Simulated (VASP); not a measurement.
Input of a VASP 6.6.1 run:

INCAR

```
SYSTEM = Ni
  ALGO = Normal
  EDIFF = 1E-8
  ENCUT = 520
  GGA = PE
  ISIF = 2
  ISMEAR = -1
  ISPIN = 2
  LASPH = .TRUE.
  LCHARG = .FALSE.
  LEFG = .TRUE.
  LMAXMIX = 4
  LORBIT = 11
  LREAL = .FALSE.
  LWAVE = .FALSE.
  MAGMOM = 1.5
  NBANDS = 15
  NELM = 150
  PREC = Accurate
  SIGMA = 0.08
```

The input KPOINTS:

```
k-points
0
G
  18 18 18
  0 0 0
```

File POSCAR:

```
Ni
1.0
   -1.4569566363      1.4009198426      1.4009198426
    1.4009198426     -1.4569566363      1.4009198426
    1.4009198426      1.4009198426     -1.4569566363
Ni
1
Direct
    0.0000000000      0.0000000000      0.0000000000
```

Potentials or basis: VASP PAW PBE potentials, release 64 (Ni).

Command:

```bash
$ cat potpaw_PBE.64/Ni/POTCAR > POTCAR
$ mpirun -np 1 vasp_std > vasp.out
```

Question: What does it give for the net moment?

Answer: 0.54 μB per cell.

Question: Predict the pressure.

Answer: 1.1 GPa.

Stress tensor (GPa, compression positive):
```
1.08 6.60 6.60
6.60 1.08 6.60
6.60 6.60 1.08
```

Caveat: the cell differs from its parent crystal (equal xy, yz and zx shear strains of -4 %); without QUAD_EFG the Cq values of the log hold for a quadrupole moment of 1 mb, not for the nuclei.

Cost: the VASP run behind this took 2.5 min (wall time) on one MPI rank of Intel Xeon 6975P-C. The host was shared with other jobs.
